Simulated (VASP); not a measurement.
# K3Lu4S8 (a cell with a defect) in VASP: single point with PBE

Aim: the single point of K3Lu4S8 (a cell with a defect) with PBE.

Program: VASP 6.6.1. These are calculated values, not measurements. Logs are shortened: lines on timing, memory, paths and dates and some standing lists are left out, and cuts for length are marked.

## (1) The cell of the first run

The cell holds a defect, 15 atoms: a = 7.823 Å, b = 7.823 Å, c = 7.566 Å, α = 75.02°, β = 104.98°, γ = 120.00°.

## (2) Single point, PBE

INCAR reads:

```
SYSTEM = K3Lu4S8
PREC = Accurate
ENCUT = 520
EDIFF = 1E-6
ISMEAR = -1
SIGMA = 0.05
LREAL = .False.
LASPH = .True.
NELM = 120
ALGO = Normal
ISIF = 2
LWAVE = .False.
LCHARG = .False.
GGA = PE
NBANDS = 100
GGA_COMPAT = .False.
```

KPOINTS reads:

```
Automatic mesh
0
Gamma
  2 2 2
  0 0 0
```

POSCAR reads:

```
K3Lu4S8
1.0
    7.8233270100      0.0000000000      0.0000000000
   -3.9116635000      6.7751999300      0.0000000000
   -1.9558317500      1.1291999900      7.2213970000
Lu S K
4 8 3
Direct
    0.2521141406      0.2529432807      0.4994940730
    0.2508359054      0.7487006294      0.5023782794
    0.7478399178      0.2516102827      0.4965940801
    0.7465932277      0.7474147753      0.4995106902
    0.1146532839      0.3817223062      0.7000576204
    0.3808797649      0.1155419705      0.2988762424
    0.1157380455      0.8837994973      0.7013263500
    0.3823096311      0.6172754483      0.2985126008
    0.6164470434      0.3831086649      0.7004792840
    0.8829469919      0.1165242030      0.2976613805
    0.6177431444      0.8848060572      0.7001001330
    0.8839705249      0.6185992184      0.2989201397
   -0.0005722128      0.5001792324     -0.0004598833
    0.4993391388      0.0002785404     -0.0004863325
    0.9992316181      1.0000539194     -0.0005413080
```

Potentials or basis: VASP PAW PBE potentials, release 64 (Lu, S, K_sv).

The run is started by

```console
> cat potpaw_PBE.64/Lu/POTCAR potpaw_PBE.64/S/POTCAR potpaw_PBE.64/K_sv/POTCAR > POTCAR
> mpirun -np 1 vasp_std > vasp.out
```

OUTCAR:

```text
SYSTEM = K3Lu4S8
   PREC = Accurate
   ENCUT = 520
   EDIFF = 1E-6
   ISMEAR = -1
   LREAL = .False.
   LASPH = .True.
   NELM = 120
   ISIF = 2
   GGA = PE

 ion  position               nearest neighbor table
   1  0.252  0.253  0.499-   8 2.67   9 2.67   6 2.68   5 2.68   7 2.70  10 2.70
   2  0.251  0.749  0.502-  11 2.68   5 2.68   8 2.68   6 2.69  12 2.69   7 2.69
   3  0.748  0.252  0.497-   6 2.68  12 2.68   9 2.68   5 2.69  11 2.69  10 2.69
   4  0.747  0.747  0.500-   8 2.67   9 2.67  12 2.68  11 2.68  10 2.70   7 2.70
   5  0.115  0.382  0.700-   2 2.68   1 2.68   3 2.69  15 3.12  13 3.13
   6  0.381  0.116  0.299-   3 2.68   1 2.68   2 2.69  15 3.12  14 3.13
   7  0.116  0.884  0.701-   2 2.69   4 2.70   1 2.70  15 3.11  14 3.12  13 3.12
   8  0.382  0.617  0.299-   4 2.67   1 2.67   2 2.68  13 3.12  14 3.12
   9  0.616  0.383  0.700-   4 2.67   1 2.67   3 2.68  14 3.12  13 3.12
  10  0.883  0.117  0.298-   3 2.69   4 2.70   1 2.70  15 3.11  14 3.12  13 3.12
  11  0.618  0.885  0.700-   2 2.68   4 2.68   3 2.69  15 3.12  14 3.13
  12  0.884  0.619  0.299-   3 2.68   4 2.68   2 2.69  15 3.12  13 3.13
  13  0.999  0.500  1.000-   8 3.12  10 3.12   7 3.12   9 3.12   5 3.13  12 3.13
  14  0.499  0.000  1.000-   9 3.12  10 3.12   7 3.12   8 3.12   6 3.13  11 3.13
  15  0.999  0.000  0.999-   7 3.11  10 3.11  11 3.12  12 3.12   6 3.12   5 3.12

  LATTYP: Found a base centered monoclinic cell.
 ALAT       =    13.5503998598
 B/A-ratio  =     0.5773502694
 C/A-ratio  =     0.5583822870
 COS(beta)  =    -0.2984812923

  Lattice vectors:

 A1 = (   3.9116635000,  -6.7751999300,   0.0000000000)
 A2 = (   7.8233270100,   0.0000000000,   0.0000000000)
 A3 = (  -1.9558317500,   1.1291999900,   7.2213970000)

Analysis of symmetry for initial positions (statically):
=====================================================================
 Subroutine PRICEL returns:
 Original cell was already a primitive cell.

 Routine SETGRP: Setting up the symmetry group for a
 base centered monoclinic supercell.

 Subroutine GETGRP returns: Found  1 space group operations
 (whereof  1 operations were pure point group operations)
 out of a pool of  4 trial point group operations.

The static configuration has the point symmetry C_1 .

Analysis of symmetry for dynamics (positions and initial velocities):
=====================================================================
 Subroutine PRICEL returns:
 Original cell was already a primitive cell.

 Routine SETGRP: Setting up the symmetry group for a
 base centered monoclinic supercell.

 Subroutine GETGRP returns: Found  1 space group operations
 (whereof  1 operations were pure point group operations)
 out of a pool of  4 trial point group operations.

The dynamic configuration has the point symmetry C_1 .

 Subroutine INISYM returns: Found  1 space group operations
 (whereof  1 operations are pure point group operations),
 and found     1 'primitive' translations

----------------------------------------------------------------------------------------

                                     Primitive cell

  volume of cell :     382.7673

  direct lattice vectors                    reciprocal lattice vectors
     7.823327010  0.000000000  0.000000000     0.127822856  0.073798560  0.023079560
    -3.911663500  6.775199930  0.000000000     0.000000000  0.147597120 -0.023079560
    -1.955831750  1.129199990  7.221397000     0.000000000  0.000000000  0.138477361

  length of vectors
     7.823327010  7.823327005  7.566303264     0.149390683  0.149390683  0.138477361

  position of ions in fractional coordinates (direct lattice)
     0.252114141  0.252943281  0.499494073
     0.250835905  0.748700629  0.502378279
     0.747839918  0.251610283  0.496594080
     0.746593228  0.747414775  0.499510690
     0.114653284  0.381722306  0.700057620
     0.380879765  0.115541970  0.298876242
     0.115738046  0.883799497  0.701326350
     0.382309631  0.617275448  0.298512601
     0.616447043  0.383108665  0.700479284
     0.882946992  0.116524203  0.297661381
[... 31 lines left out ...]

 Generating k-lattice:

  Cartesian coordinates                     Fractional coordinates (reciprocal lattice)
     0.063911428  0.036899280  0.011539780     0.500000000  0.000000000  0.000000000
     0.000000000  0.073798560 -0.011539780     0.000000000  0.500000000  0.000000000
     0.000000000  0.000000000  0.069238681     0.000000000  0.000000000  0.500000000

  Length of vectors
     0.074695341  0.074695341  0.069238681

  Shift w.r.t. Gamma in fractional coordinates (k-lattice)
     0.000000000  0.000000000  0.000000000

 Subroutine IBZKPT returns following result:
 ===========================================

 Found      8 irreducible k-points:

 Following reciprocal coordinates:
            Coordinates               Weight
  0.000000  0.000000  0.000000      1.000000
  0.500000  0.000000  0.000000      1.000000
  0.000000  0.500000  0.000000      1.000000
  0.500000  0.500000 -0.000000      1.000000
  0.000000  0.000000  0.500000      1.000000
  0.500000  0.000000  0.500000      1.000000
  0.000000  0.500000  0.500000      1.000000
  0.500000  0.500000  0.500000      1.000000
   k-points           NKPTS =      8   k-points in BZ     NKDIM =      8   number of bands    NBANDS=    100
   number of dos      NEDOS =    301   number of ions     NIONS =     15
   total plane-waves  NPLWV = 201600
   dimension x,y,z NGX =    60 NGY =   60 NGZ =   56
   dimension x,y,z NGXF=   120 NGYF=  120 NGZF=  112
   ions per type =               4   8   3
   NGX,Y,Z   is equivalent  to a cutoff of  12.75, 12.75, 12.30 a.u.
   NGXF,Y,Z  is equivalent  to a cutoff of  25.50, 25.50, 24.61 a.u.
 SYSTEM =  K3Lu4S8
   PREC   = accura    normal or accurate (medium, high low for compatibility)
   ISTART =      0    job   : 0-new  1-cont  2-samecut
   ICHARG =      2    charge: 1-file 2-atom 10-const
   ISPIN  =      1    spin polarized calculation?
   LNONCOLLINEAR =      F non collinear calculations
   LSORBIT =      F    spin-orbit coupling
   LASPH  =      T    aspherical Exc in radial PAW
   ENCUT  =  520.0 eV  38.22 Ry    6.18 a.u.  14.55 14.55 14.07*2*pi/ulx,y,z
   NELM   =    120;   NELMIN=  2; NELMDL= -5     # of ELM steps
   EDIFF  = 0.1E-05   stopping-criterion for ELM
   LREAL  =      F    real-space projection
   EDIFFG = 0.1E-04   stopping-criterion for IOM
   NSW    =      0    number of steps for IOM
   IBRION =     -1    ionic relax: 0-MD 1-quasi-New 2-CG
   NFREE  =      0    steps in history (QN), initial steepest desc. (CG)
   ISIF   =      2    stress and relaxation
   ISYM   =      2    0-nonsym 1-usesym 2-fastsym
   POTIM  = 0.5000    time-step for ionic-motion
   TEBEG  =    0.0;   TEEND  =   0.0 temperature during run
   PSTRESS=    0.0 pullay stress
   NELECT =     175.0000    total number of electrons
   NUPDOWN=      -1.0000    fix difference up-down
   EMIN   =  10.00;   EMAX   =-10.00  energy-range for DOS
   EFERMI =   0.00;   METHOD = LEGACY
   ISMEAR =    -1;   SIGMA  =   0.05  broadening in eV -4-tet -1-fermi 0-gaus
   EFERMI_NEDOS =   21; number of points for ismear=-14 and -15
   IALGO  =     38    algorithm
   IMIX   =      4    mixing-type and parameters
     AMIX     =   0.40;   BMIX     =  1.00
     AMIX_MAG =   1.60;   BMIX_MAG =  1.00
  volume/ion in A,a.u.               =      25.52       172.20
  Fermi-wavevector in a.u.,A,eV,Ry     =   1.261177  2.383278 21.640970  1.590566
  Thomas-Fermi vector in A             =   2.394649
   LORBIT       =      0    0 simple, 1 ext, 2 COOP (PROOUT), +10 PAW based schemes
   GGA     = PE    functional components
   LHFCALC =     F    Hartree Fock is set to
   AEXX    =    0.0000 exact exchange contribution
   IVDW    =     0    specifies the selected vdW correction
   LEPSILON=     F    determine dielectric tensor
   LRPA    =     F    only Hartree local field effects (RPA)
 non-spin polarized calculation
  energy-cutoff  :      520.00
  volume of cell :      382.77
 maximum number of plane-waves:     10358
 NGX is ok and might be reduce to    60
   NGX = 29   NGY = 29   NGZ = 29

 number of electron     175.0000002 magnetization

 Free energy of the ion-electron system (eV)
  ---------------------------------------------------
  ext. energy  EPLUGINS =         0.00000000
  ---------------------------------------------------
  free energy    TOTEN  =       -80.54909692 eV

  energy without entropy =      -80.52115858  energy(sigma->0) =      -80.53512775

 E-fermi :   1.2713     XC(G=0):  -9.0888

 val. band max:        1.1727600459   @ k =   0.0000   0.0000   0.0000
 cond. band min:       1.3678251908   @ k =   0.0000   0.0000   0.5000
 fundamental gap:      0.1950651449
 Fermi energy:         1.2713082468

 k-point     1 :       0.0000    0.0000    0.0000
  band No.  band energies     occupation
      1     -53.5449      2.00000
      2     -53.5430      2.00000
      3     -53.4877      2.00000
      4     -53.4859      2.00000
      5     -27.4653      2.00000
      6     -27.4468      2.00000
[... 805 lines left out ...]
     98       6.4451      0.00000
     99       6.4492      0.00000
 [bands above 99 left out]

------------------------ aborting loop because EDIFF is reached ----------------------------------------

  FORCE on cell =-STRESS in cart. coord.  units (eV):
  Direction    XX          YY          ZZ          XY          YZ          ZX
  --------------------------------------------------------------------------------------
  -------------------------------------------------------------------------------------
  Total        2.3809533      2.4336643      6.8493381      0.0470912     -0.0048229      0.0120794
  in kB        9.9661320     10.1867683     28.6697806      0.1971131     -0.0201875      0.0505615
  external PRESSURE =      16.2742270 kB  Pullay stress =       0.0000000 kB

 VOLUME and BASIS-vectors are now :
 -----------------------------------------------------------------------------
  energy-cutoff  :      520.00
  volume of cell :      382.77
      direct lattice vectors                 reciprocal lattice vectors
     7.823327010  0.000000000  0.000000000     0.127822856  0.073798560  0.023079560
    -3.911663500  6.775199930  0.000000000     0.000000000  0.147597120 -0.023079560
    -1.955831750  1.129199990  7.221397000     0.000000000  0.000000000  0.138477361

 POSITION                                       TOTAL-FORCE (eV/Angst)
 -----------------------------------------------------------------------------------
      0.00602      2.27777      3.60705        -0.001920     -0.002696      0.000131
     -1.94886      5.63988      3.62787        -0.002254     -0.000082     -0.001919
      3.89513      2.26546      3.58610         0.000278      0.001042      0.001835
      1.94025      5.62793      3.60716         0.001845      0.002727      0.000269
     -1.96539      3.37675      5.05539         0.003557      0.000326      0.024285
      1.94323      1.12031      2.15830        -0.001056      0.001585     -0.023163
     -3.92335      6.77986      5.06456        -0.001047      0.000668      0.019478
     -0.00748      4.51924      2.15568         0.001466     -0.001704     -0.025442
      1.95405      3.38662      5.05844        -0.002940      0.000932      0.025547
      5.86960      1.12559      2.14953         0.001788      0.000065     -0.019711
      0.00246      6.78529      5.05570         0.001389     -0.002332      0.023456
      3.91120      4.52867      2.15862        -0.001374     -0.000539     -0.024103
      3.90739      4.51749      7.21808        -0.000364     -0.000260     -0.000856
      1.95052      1.13054      7.21788         0.000586     -0.000813     -0.000495
      5.86233      1.12895      7.21749         0.000045      0.001080      0.000689
 -----------------------------------------------------------------------------------
    total drift:                               -0.000189      0.000193      0.000500

  FREE ENERGIE OF THE ION-ELECTRON SYSTEM (eV)
  ---------------------------------------------------
  free  energy   TOTEN  =       -80.5490969177 eV

  energy  without entropy=      -80.5211585825  energy(sigma->0) =      -80.53512775
```

It took 16 min on 1 thread of Intel Xeon 8259CL, shared host; peak memory 0.63 GiB.

Results:

| Quantity | Value |
| --- | --- |
| Free energy | -80.5491 eV |
| Pressure | 1.6 GPa |
| Largest force | 0.026 eV/Å |
| Band gap on the k mesh | zero (an odd number of electrons rules out a gap without spin polarisation) |

Forces in eV/Å, atoms in the order of the input:
```
Lu  -0.002 -0.003  0.000
Lu  -0.002  0.000 -0.002
Lu   0.000  0.001  0.002
Lu   0.002  0.003  0.000
S    0.004  0.000  0.024
S   -0.001  0.002 -0.023
S   -0.001  0.001  0.019
S    0.001 -0.002 -0.025
S   -0.003  0.001  0.026
S    0.002  0.000 -0.020
S    0.001 -0.002  0.023
S   -0.001 -0.001 -0.024
K    0.000  0.000 -0.001
K    0.001 -0.001  0.000
K    0.000  0.001  0.001
```

Caveat: the k points lie up to 0.47 Å⁻¹ apart, too coarse for converged energies and pressures of a metal; spin-orbit coupling is left out, which moves the levels of the heavy elements; an odd number of electrons without spin polarisation forces a metal; a magnetic or distorted state may lie lower.

The gap in the log of VASP goes by the Fermi energy; the results here count the filled bands.